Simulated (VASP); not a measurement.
Here is a VASP 6.6.1 calculation.

Contents of INCAR:

```
SYSTEM = ZrBiS3
ALGO = Normal
EDIFF = 1E-6
ENCUT = 500
GGA = PE
GGA_COMPAT = .FALSE.
ISIF = 2
ISMEAR = 0
LASPH = .TRUE.
LCHARG = .FALSE.
LREAL = .FALSE.
LWAVE = .FALSE.
NBANDS = 56
NELM = 120
PREC = Accurate
SIGMA = 0.1
```

KPOINTS

```
k-points
0
G
  6 6 6
  0 0 0
```

POSCAR

```
ZrBiS3
1.0
    3.6046644450      2.0811539877      5.1003930997
   -3.6046644450      2.0811539877      5.1003930997
    0.0000000000     -4.1623079753      5.1003930997
Zr Bi S
2 2 6
Direct
    0.0000000000      0.0000000000      0.0000000000
    0.5000000000      0.5000000000      0.5000000000
    0.2500000000      0.2500000000      0.2500000000
    0.7500000000      0.7500000000      0.7500000000
    0.6367410453      0.8632589547      0.2500000000
    0.2500000000      0.6367410453      0.8632589547
    0.8632589547      0.2500000000      0.6367410453
    0.3632589547      0.1367410453      0.7500000000
    0.7500000000      0.3632589547      0.1367410453
    0.1367410453      0.7500000000      0.3632589547
```

Potentials or basis: VASP PAW PBE potentials, release 64 (Zr_sv, Bi_d, S).

Launch:

```console
$ cat potpaw_PBE.64/Zr_sv/POTCAR potpaw_PBE.64/Bi_d/POTCAR potpaw_PBE.64/S/POTCAR > POTCAR
$ mpirun -np 1 vasp_std > vasp.out
```

Question: Predict the band gap on the k mesh.

Answer: Zero (bands 45 and 46 overlap by 1.03 eV).

Question: What does it give for the pressure?

Answer: 0.0 GPa.

Forces in eV/Å, atoms in the order of the input:
```
Zr   0.000  0.000  0.000
Zr   0.000  0.000  0.000
Bi   0.000  0.000  0.000
Bi   0.000  0.000  0.000
S   -0.003  0.000  0.000
S    0.002 -0.003  0.000
S    0.002  0.003  0.000
S    0.003  0.000  0.000
S   -0.002  0.003  0.000
S   -0.002 -0.003  0.000
```

Caveat: spin-orbit coupling is left out, which moves the levels of the heavy elements.

The PBE single point behind this (10 atoms in its input) took 8.6 min (wall time) on one MPI rank of virtual AMD Turin. The host was shared, so the time is rough.
